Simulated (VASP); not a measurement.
A run of VASP 6.6.1 is set up as follows.

Contents of INCAR:

```
PREC = Accurate ; ENCUT = 520
EDIFF = 1E-7 ; ISMEAR = 1
SIGMA = 0.1359 ; LREAL = F
LASPH = T ; NELM = 60
ALGO = Normal ; ISIF = 2
LWAVE = F ; LCHARG = F
GGA = PE ; NBANDS = 32
```

Contents of KPOINTS:

```
Automatic mesh
0
Gamma
  5 5 7
```

The input POSCAR:

```
TlFe2H4O2
1.0
    3.4437170000      4.0605560000      0.0000000000
    3.4437170000     -4.0605560000      0.0000000000
    0.4504560000      0.0000000000     -3.3759990000
Tl Fe O H
1 2 2 4
Direct
    0.0000000000      0.0000000000      0.0000000000
    0.2385000000      0.2385000000      0.4384000000
    0.7615000000      0.7615000000      0.5616000000
    0.2396000000      0.7604000000      0.0000000000
    0.7604000000      0.2396000000      0.0000000000
    0.3990000000      0.7810000000      0.8610000000
    0.2190000000      0.6010000000      0.1390000000
    0.6010000000      0.2190000000      0.1390000000
    0.7810000000      0.3990000000      0.8610000000
```

Potentials or basis: VASP PAW PBE potentials, release 64 (Tl_d, Fe, O, H).

Launch:

```bash
$ cat potpaw_PBE.64/Tl_d/POTCAR potpaw_PBE.64/Fe/POTCAR potpaw_PBE.64/O/POTCAR potpaw_PBE.64/H/POTCAR > POTCAR
$ mpirun -np 1 vasp_std > vasp.out
```

**Question.** Estimate the band gap on the k mesh.

**Answer.** Zero (an odd number of electrons rules out a gap without spin polarisation).

**Question.** What does it give for the largest force?

**Answer.** 4.616 eV/Å.

Stress tensor (GPa, compression positive):
```
30.05  0.00 12.40
 0.00 70.05  0.00
12.40  0.00 27.65
```

Caveat: the cell stands under pressure; spin-orbit coupling is left out, which moves the levels of the heavy elements; an odd number of electrons without spin polarisation forces a metal; a magnetic or distorted state may lie lower; the run has no spin polarisation. With open d or f shells a metallic result of PBE can be an artefact of self-interaction; +U or a hybrid may open a gap.

Time and hardware: the PBE single point behind this (9 atoms in its input) took 5.6 min of wall time on one MPI rank of AMD EPYC 7R13. The host was shared with other jobs.
